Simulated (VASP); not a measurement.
SrTiO3:

```
Sr Ti O
1.0
     3.90000    0.00000    0.00000
     0.00000    3.90000    0.00000
     0.00000    0.00000    3.90000
Sr Ti O
1 1 3
Direct
  0.00000 0.00000 0.00000
  0.50000 0.50000 0.50000
  0.50000 0.50000 0.00000
  0.00000 0.50000 0.50000
  0.50000 0.00000 0.50000
```

| Property | Result |
| --- | --- |
| Program | VASP 6.6.1 |
| Task | relaxation of cell and atoms |
| Functional | LDA |
| Potentials or basis | VASP PAW LDA potentials, release 64 (Sr_sv, Ti_sv, O) |
| Cutoff | 600 eV |
| k mesh | 8 × 8 × 8 |
| Occupations | gaussian, width 0.02 eV |
| Spin | no spin polarisation |

At the start: pressure -5.8 GPa; volume 11.86 Å³/atom.

**Question.** Where does the relaxation end?

**Answer.** Over 7 steps the energy falls by 6.8 meV/atom and the volume is 11.50 Å³/atom (-3.1 %); space group Pm-3m (No. 221, to 0.1 Å) before and after.

The path:
```tsv
step	energy change (eV)	largest force (eV/Å)	pressure (GPa)	volume (Å³)
1	0.0000	0.0000	-5.84	59.32
2	0.0038	0.0000	6.87	55.68
3	-0.0342	0.0000	-0.04	57.51
4	-0.0342	0.0000	0.08	57.47
5	-0.0342	0.0000	-0.07	57.51
6	-0.0342	0.0000	-0.03	57.50
7	-0.0342	0.0000	0.00	57.49
```

Final structure:
```
Sr Ti O
1.0
     3.85949    0.00000    0.00000
     0.00000    3.85949    0.00000
     0.00000    0.00000    3.85949
Sr Ti O
1 1 3
Direct
  0.00000 0.00000 0.00000
  0.50000 0.50000 0.50000
  0.50000 0.50000 0.00000
  0.00000 0.50000 0.50000
  0.50000 0.00000 0.50000
```

Cost: the LDA cell relaxation behind this (5 atoms in its input) took 3.6 min (wall time) on one MPI rank of Intel Xeon 8481C. Launch command: `mpirun -np 1 vasp_std > vasp.out`. The host was shared, so the time is rough.
